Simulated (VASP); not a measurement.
# KI (Fm-3m) in VASP: elastic constants with LDA

Aim: the elastic constants of KI with LDA.

Everything below comes from runs of VASP 6.6.1. Logs are shortened: lines on timing, memory, paths and dates and some standing lists are left out, and cuts for length are marked.

**1. The cell of the first run**

Symmetry: Fm-3m, No. 225, cubic system. The conventional cell has a = 6.817 Å, b = 6.817 Å, c = 6.817 Å, α = 90.00°, β = 90.00°, γ = 90.00°. Within 4.5 Å of K (site symmetry m-3m) lie 6 I at 3.41 Å. Within 4.5 Å of I (site symmetry m-3m) lie 6 K at 3.41 Å.

**2. Elastic constants, LDA**

INCAR reads:

```
SYSTEM = KI
PREC = Accurate
ENCUT = 500
EDIFF = 1E-8
ISMEAR = 0
SIGMA = 0.01
LREAL = .False.
LASPH = .True.
NELM = 120
ALGO = Normal
ISIF = 3
LWAVE = .False.
LCHARG = .False.
IBRION = 6
NFREE = 2
POTIM = 0.015
NSW = 1
GGA_COMPAT = .False.
```

KPOINTS reads:

```
regular mesh
0
Gamma
  6 6 6
  0 0 0
```

POSCAR reads:

```
KI
1.0
    0.0000000000      3.4087402325      3.4087402325
    3.4087402325      0.0000000000      3.4087402325
    3.4087402325      3.4087402325      0.0000000000
K I
1 1
Direct
    0.0000000000      0.0000000000      0.0000000000
    0.5000000000      0.5000000000      0.5000000000
```

Potentials or basis: VASP PAW LDA potentials, release 64 (K_sv, I).

Launch:

```sh
> cat potpaw_LDA.64/K_sv/POTCAR potpaw_LDA.64/I/POTCAR > POTCAR
> mpirun -np 1 vasp_std > vasp.out
```

OUTCAR:

```text
SYSTEM = KI
   PREC = Accurate
   ENCUT = 500
   EDIFF = 1E-8
   ISMEAR = 0
   LREAL = .False.
   LASPH = .True.
   NELM = 120
   ISIF = 3
   IBRION = 6
   NFREE = 2
   POTIM = 0.015
   NSW = 1

 ion  position               nearest neighbor table
   1  0.000  0.000  0.000-   2 3.41   2 3.41   2 3.41   2 3.41   2 3.41   2 3.41
   2  0.500  0.500  0.500-   1 3.41   1 3.41   1 3.41   1 3.41   1 3.41   1 3.41

  LATTYP: Found a face centered cubic cell.
 ALAT       =     6.8174804650

  Lattice vectors:

 A1 = (   0.0000000000,   3.4087402325,   3.4087402325)
 A2 = (   3.4087402325,   0.0000000000,   3.4087402325)
 A3 = (   3.4087402325,   3.4087402325,   0.0000000000)

Analysis of symmetry for initial positions (statically):
=====================================================================
 Subroutine PRICEL returns:
 Original cell was already a primitive cell.

 Routine SETGRP: Setting up the symmetry group for a
 face centered cubic supercell.

 Subroutine GETGRP returns: Found 48 space group operations
 (whereof 48 operations were pure point group operations)
 out of a pool of 48 trial point group operations.

The static configuration has the point symmetry O_h .

Analysis of symmetry for dynamics (positions and initial velocities):
=====================================================================
 Subroutine PRICEL returns:
 Original cell was already a primitive cell.

 Routine SETGRP: Setting up the symmetry group for a
 face centered cubic supercell.

 Subroutine GETGRP returns: Found 48 space group operations
 (whereof 48 operations were pure point group operations)
 out of a pool of 48 trial point group operations.

The dynamic configuration has the point symmetry O_h .

 Subroutine INISYM returns: Found 48 space group operations
 (whereof 48 operations are pure point group operations),
 and found     1 'primitive' translations

----------------------------------------------------------------------------------------

                                     Primitive cell

  volume of cell :      79.2158

  direct lattice vectors                    reciprocal lattice vectors
     0.000000000  3.408740233  3.408740233    -0.146681755  0.146681755  0.146681755
     3.408740233  0.000000000  3.408740233     0.146681755 -0.146681755  0.146681755
     3.408740233  3.408740233  0.000000000     0.146681755  0.146681755 -0.146681755

  length of vectors
     4.820686667  4.820686667  4.820686667     0.254060252  0.254060252  0.254060252

  position of ions in fractional coordinates (direct lattice)
     0.000000000  0.000000000  0.000000000
     0.500000000  0.500000000  0.500000000

  ion indices of the primitive-cell ions
   primitive index   ion index
                 1           1
                 2           2

----------------------------------------------------------------------------------------

 KPOINTS: regular mesh

Automatic generation of k-mesh.
 Grid dimensions read from file:
 generate k-points for:    6    6    6

 Generating k-lattice:

  Cartesian coordinates                     Fractional coordinates (reciprocal lattice)
    -0.024446959  0.024446959  0.024446959     0.166666667  0.000000000  0.000000000
     0.024446959 -0.024446959  0.024446959     0.000000000  0.166666667  0.000000000
     0.024446959  0.024446959 -0.024446959     0.000000000  0.000000000  0.166666667

  Length of vectors
     0.042343375  0.042343375  0.042343375

  Shift w.r.t. Gamma in fractional coordinates (k-lattice)
     0.000000000  0.000000000  0.000000000

 Subroutine IBZKPT returns following result:
[... 212 lines left out ...]
      9       3.7315      0.00000
     10       6.0565      0.00000
     11       6.1518      0.00000
     12       6.1518      0.00000
[... 331 lines left out ...]
 k-point    24 :       0.5000    0.0000    0.3333
  band No.  band energies     occupation
      1     -28.1009      2.00000
      2     -11.9651      2.00000
      3     -11.8881      2.00000
      4     -11.8682      2.00000
      5     -10.5619      2.00000
      6      -1.2690      2.00000
      7      -0.7462      2.00000
      8      -0.5518      2.00000
      9       4.8646      0.00000
     10       6.1118      0.00000
     11       7.6413      0.00000
     12       8.0520      0.00000

 [... further k-points ...]

[... ionic steps 4 to 14 ...]

--------------------------------------- Ionic step       15  -------------------------------------------

 number of electron      16.0000002 magnetization

------------------------ aborting loop because EDIFF is reached ----------------------------------------
[... 67 lines left out ...]
--------------------------------------- Ionic step       17  -------------------------------------------

 number of electron      16.0000002 magnetization

 Free energy of the ion-electron system (eV)
  ---------------------------------------------------
  ext. energy  EPLUGINS =         0.00000000
  ---------------------------------------------------
  free energy    TOTEN  =        -6.16587042 eV

  energy without entropy =       -6.16587042  energy(sigma->0) =       -6.16587042

 E-fermi :   0.0452     XC(G=0):  -8.0480

 val. band max:       -0.0175108112   @ k =   0.0000   0.0000   0.0000
 cond. band min:       3.8616495039   @ k =   0.0000   0.0000   0.0000
 fundamental gap:      3.8791603151
 Fermi energy:         0.0451508090

 k-point     1 :       0.0000    0.0000    0.0000
  band No.  band energies     occupation
      1     -27.9969      2.00000
      2     -11.7391      2.00000
      3     -11.7390      2.00000
      4     -11.7390      2.00000
      5     -10.7680      2.00000
      6      -0.0175      2.00000
      7      -0.0175      2.00000
      8      -0.0175      2.00000
      9       3.8616      0.00000
     10       6.1974      0.00000
     11       6.1974      0.00000
     12       6.1974      0.00000
[... 331 lines left out ...]
 k-point    24 :       0.0000   -0.3333    0.3333
  band No.  band energies     occupation
      1     -27.9916      2.00000
      2     -11.9190      2.00000
      3     -11.7958      2.00000
      4     -11.7536      2.00000
      5     -10.3964      2.00000
      6      -1.1746      2.00000
      7      -0.9483      2.00000
      8      -0.5088      2.00000
      9       5.7343      0.00000
     10       7.0605      0.00000
     11       7.1150      0.00000
     12       8.2856      0.00000

 [... further k-points ...]

------------------------ aborting loop because EDIFF is reached ----------------------------------------

  FORCE on cell =-STRESS in cart. coord.  units (eV):
  Direction    XX          YY          ZZ          XY          YZ          ZX
  --------------------------------------------------------------------------------------
  -------------------------------------------------------------------------------------
  Total        0.0338484      0.0313653      0.0313653     -0.0000000      0.0000000      0.0000000
  in kB        0.6846010      0.6343782      0.6343782     -0.0000000      0.0000000      0.0000000
  external PRESSURE =       0.6511191 kB  Pullay stress =       0.0000000 kB
[... 17 lines left out ...]
  FREE ENERGIE OF THE ION-ELECTRON SYSTEM (eV)
  ---------------------------------------------------
  free  energy   TOTEN  =        -6.1658704219 eV

  energy  without entropy=       -6.1658704219  energy(sigma->0) =       -6.16587042

 INTERNAL STRAIN TENSORS FROM STRAINED CELLS
 ============================================

 INTERNAL STRAIN TENSOR FOR ION    1 for displacements in x,y,z  (eV/Angst):
          X           Y           Z          XY          YZ          ZX
  --------------------------------------------------------------------------------
  x    -0.00000    -0.00000     0.00000     0.00000     0.00000     0.00000
  y    -0.00000     0.00000    -0.00000    -0.00000     0.00000     0.00000
  z     0.00000     0.00000     0.00000     0.00000    -0.00000     0.00000

 INTERNAL STRAIN TENSORS FROM DISPLACED ATOMS
 ============================================

 INTERNAL STRAIN TENSOR FOR ION    1 for displacements in x,y,z  (eV/Angst):
          X           Y           Z          XY          YZ          ZX
  --------------------------------------------------------------------------------
  x     0.00000     0.00000     0.00000     0.00000     0.00000     0.00000
  y     0.00000     0.00000     0.00000     0.00000     0.00000     0.00000
  z     0.00000     0.00000     0.00000     0.00000     0.00000     0.00000

 INTERNAL STRAIN TENSOR FOR ION    2 for displacements in x,y,z  (eV/Angst):
          X           Y           Z          XY          YZ          ZX
  --------------------------------------------------------------------------------
  x     0.00000     0.00000     0.00000     0.00000     0.00000     0.00000
  y     0.00000     0.00000     0.00000     0.00000     0.00000     0.00000
  z     0.00000     0.00000     0.00000     0.00000     0.00000     0.00000

 Eigenvectors and eigenvalues of the dynamical matrix
 ----------------------------------------------------

   1 f  =    3.481722 THz    21.876304 2PiTHz  116.137740 cm-1    14.399238 meV
             X         Y         Z           dx          dy          dz
      0.000000  0.000000  0.000000     0.000000   -0.874202    0.000000
      3.408740  3.408740  3.408740     0.000000    0.485563    0.000000
[... 21 lines left out ...]
   6 f/i=    0.001001 THz     0.006287 2PiTHz    0.033377 cm-1     0.004138 meV
             X         Y         Z           dx          dy          dz
      0.000000  0.000000  0.000000     0.000000    0.000000   -0.485563
      3.408740  3.408740  3.408740     0.000000    0.000000   -0.874202

--------------------------------------------------------------------------------------------------------

 ELASTIC MODULI CONTR FROM IONIC RELAXATION (kBar)
 Direction    XX          YY          ZZ          XY          YZ          ZX
 --------------------------------------------------------------------------------
 XX           0.0000      0.0000      0.0000      0.0000      0.0000      0.0000
 YY           0.0000      0.0000      0.0000      0.0000      0.0000      0.0000
 ZZ           0.0000      0.0000      0.0000      0.0000      0.0000      0.0000
 XY           0.0000      0.0000      0.0000      0.0000      0.0000      0.0000
 YZ           0.0000      0.0000      0.0000      0.0000      0.0000      0.0000
 ZX           0.0000      0.0000      0.0000      0.0000      0.0000      0.0000
 --------------------------------------------------------------------------------

 TOTAL ELASTIC MODULI (kBar)
 Direction    XX          YY          ZZ          XY          YZ          ZX
 --------------------------------------------------------------------------------
 XX         413.1310     38.8054     38.8054     -0.0000     -0.0000     -0.0000
 YY          38.8054    413.1310     38.8054     -0.0000     -0.0000     -0.0000
 ZZ          38.8054     38.8054    413.1310      0.0000     -0.0000      0.0000
 XY          -0.0000     -0.0000      0.0000     35.2438      0.0000      0.0000
 YZ          -0.0000     -0.0000     -0.0000      0.0000     35.2438      0.0000
 ZX          -0.0000     -0.0000      0.0000      0.0000      0.0000     35.2438
 --------------------------------------------------------------------------------
```

Run time: 11 min. Hardware: 1 thread of Intel Xeon 8481C, shared host; peak memory 0.26 GiB.

Results:

| Quantity | Value |
| --- | --- |
| Elastic constants C11, C12, C44 | 41, 4, 4 GPa |
| Voigt bulk modulus | 16 GPa |
| Highest phonon frequency at Γ, LO-TO splitting left out | 116 cm⁻¹ |

Phonon frequencies in cm⁻¹ (negative: imaginary):
| q point | frequencies |
| --- | --- |
| (0.000, 0.000, 0.000) | 0 0 0 116 116 116 |

Elastic tensor in Voigt notation (GPa, in the Cartesian axes of the cell as first typed):
```
41  4  4  0  0  0
 4 41  4  0  0  0
 4  4 41  0  0  0
 0  0  0  4  0  0
 0  0  0  0  4  0
 0  0  0  0  0  4
```

Clamped-ion elastic tensor (GPa):
```
41  4  4  0  0  0
 4 41  4  0  0  0
 4  4 41  0  0  0
 0  0  0  4  0  0
 0  0  0  0  4  0
 0  0  0  0  0  4
```

Note on the elastic constants: the cell is under a pressure of 0.06 GPa, the mean of the first three numbers on the first "in kB" line of OUTCAR. That line isn't among those quoted here. By convention, VASP's IBRION = 6 tables give the curvature of the energy in logarithmic strain, while the moduli and stability follow from the slopes of stress against strain. In a stressed cell the two differ by the pressure in the nine constants of the upper-left block (C11, C12, …, C33). So 0.06 GPa was added to those nine, and the others, such as C44, are unchanged. The table in the OUTCAR excerpt is as VASP printed it.

Caveat: spin-orbit coupling is left out, which moves the levels of the heavy elements.
